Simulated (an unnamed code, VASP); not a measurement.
**PbSe: VASP beside the unnamed code**

```xyz
4
Lattice="2.1377 -5.9968 0.0000 2.1377 5.9968 0.0000 0.0000 0.0000 4.4335" Properties=species:S:1:pos:R:3 pbc="T T T"
Pb    2.1377   -1.5404    3.3251
Pb    2.1377    1.5404    1.1084
Se    2.1377   -4.3499    3.3251
Se    2.1377    4.3499    1.1084
```

Alike in both runs: task single point; functional PBE-based global hybrid with 20 % exact exchange with a share of 0.2 of exact exchange; k mesh 4 × 4 × 4; no spin polarisation.

```csv
,VASP,unnamed code
version,VASP 6.6.1,unnamed code
potentials or method,"VASP PAW PBE potentials, release 64 (Pb_d, Se)",plane waves
plane-wave cutoff (eV),520,420
occupations,"gaussian, width 0.01 eV",fixed
valence electrons in the cell,40,60
```

|  | VASP | unnamed code | unnamed code less VASP |
| --- | --- | --- | --- |
| gap on the k mesh at the Fermi level (eV) | 2.02 | 1.99 | -0.033 |
| pressure (GPa) | 0.7 | 0.8 | +0.13 |
| traceless stress, the component that is largest in VASP (GPa) | -0.15 | -0.20 | -0.043 |
| rms of the force components (eV/Å) | 0.031 | 0.035 | +0.0035 |

VASP's potentials were made for PBE, not for PBE-based global hybrid with 20 % exact exchange. Atom by atom the forces differ by 0.004 eV/Å (rms over components). VASP's potentials hold 40 valence electrons a cell and the unnamed code's 60, so a difference there can come from the potentials and not from the codes. The unnamed code's warnings: stress exchange threshold loose, stress scf threshold loose.

Neither program's run includes spin-orbit coupling.

How long it took:

|  | VASP | unnamed code |
| --- | --- | --- |
| wall time | not given | 74 s |
| run on | 4 cores (one MPI rank each) | 4 threads |
| processor | Intel Xeon Platinum 8559C (Emerald Rapids) | Arm Neoverse N1 |
| launch command | `mpirun -np 4 vasp_std > vasp.out` | `dft run input.yaml --threads 4 --pin off --max-ram 4608MiB --backend cpu --events-out ev --progress --plain --runs-dir out` |

Each run was timed once on a host shared with other jobs, which can slow it. A time includes anything else that the run computed. The unnamed code was a development build. These times show the scale of the cost.
